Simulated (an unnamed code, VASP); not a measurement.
**HgTe in VASP and in the unnamed code**

The input INCAR:

```
PREC     = Accurate       # precision mode
ENCUT    = 520            # plane-wave cutoff, eV
EDIFF    = 1E-7           # SCF threshold, eV
ISMEAR   = 0              # smearing method
SIGMA    = 0.15           # smearing width, eV
LREAL    = F              # projectors in reciprocal space
LASPH    = T              # aspherical terms in the spheres
NELM     = 80             # most SCF steps
ALGO     = Normal         # electronic algorithm
ISIF     = 2              # what is computed and relaxed
LWAVE    = F              # write WAVECAR
LCHARG   = F              # write CHGCAR
GGA      = PS             # functional
NBANDS   = 26             # bands
```

KPOINTS

```
regular mesh
0
Gamma
  12 12 8
```

POSCAR

```
HgTe
1.0
    2.9245567439     -2.9251319001      0.0000000000
    2.9245567439      2.9251319001      0.0000000000
    0.0000000000      0.0000000000      6.3091036484
Hg Te
2 2
Direct
    0.2498182349      0.7501817651      0.7500000000
    0.7501817651      0.2498182349      0.2500000000
    0.7498667075      0.2501332925      0.7500000000
    0.2501332925      0.7498667075      0.2500000000
```

Input for the unnamed code:

```yaml
crystal:
  lattice:
    - [2.9245567439, -2.9251319001, 0.0]
    - [2.9245567439, 2.9251319001, 0.0]
    - [0.0, 0.0, 6.3091036484]
  atoms:
    - { symbol: Hg, position: [0.2498182349, 0.7501817651, 0.75] }
    - { symbol: Hg, position: [0.7501817651, 0.2498182349, 0.25] }
    - { symbol: Te, position: [0.7498667075, 0.2501332925, 0.75] }
    - { symbol: Te, position: [0.2501332925, 0.7498667075, 0.25] }
basis:
  ecutwfc: 420
kpoints:
  mp_grid: { grid: [12, 12, 8] }
hamiltonian:
  xc: pbesol
scf:
  occupations: { method: gaussian, width: 0.15 }
output:
  forces: true
  stress: true
  eigenvalues: true
```

Change from the starting cell: strain -0.025 along x and y, +0.050 along z, atoms carried along.

Alike in both runs: task single point; functional PBEsol; k mesh 12 × 12 × 8; occupations gaussian, width 0.15 eV; no spin polarisation.

|  | VASP | unnamed code |
| --- | --- | --- |
| version | VASP 6.6.1 | unnamed code |
| potentials or method | VASP PAW PBE potentials, release 64 (Hg, Te) | scalar-relativistic, plane waves, PAW |
| plane-wave cutoff (eV) | 520 | 420 |
| valence electrons in the cell | 36 | 72 |

VASP gave:

| Quantity | Value |
| --- | --- |
| gap on the k mesh at the Fermi level (eV) | none |
| pressure (GPa) | 1.1 |
| traceless stress, the component that is largest in VASP (GPa) | -2.39 |

Q: What did the unnamed code give for the same quantities?

A: gap on the k mesh at the Fermi level (eV): none; pressure (GPa): 0.9; traceless stress, the component that is largest in VASP (GPa): -2.29.

VASP's potentials were made for PBE, not for PBEsol. A gap of «none» marks a metal or a gap that the smearing closes. The functional is the same, so the differences come from potentials, cutoffs and numerics. VASP's potentials hold 36 valence electrons a cell and the unnamed code's 72, so a difference there can come from the potentials and not from the codes.

Spin-orbit coupling is off throughout.

Time and hardware:

- unnamed code: 13 s of wall time on 2 threads of an Intel Xeon 6975P-C (Granite Rapids), started by `dft run input.yaml --threads 2 --pin off --max-ram 5120MiB --backend cpu --events-out ev --progress --plain --runs-dir out`.

Each time is that of a single run on a shared host, so it is rough. A run may also have computed things that aren't shown. The unnamed code was a development build. These times show the scale of the cost.
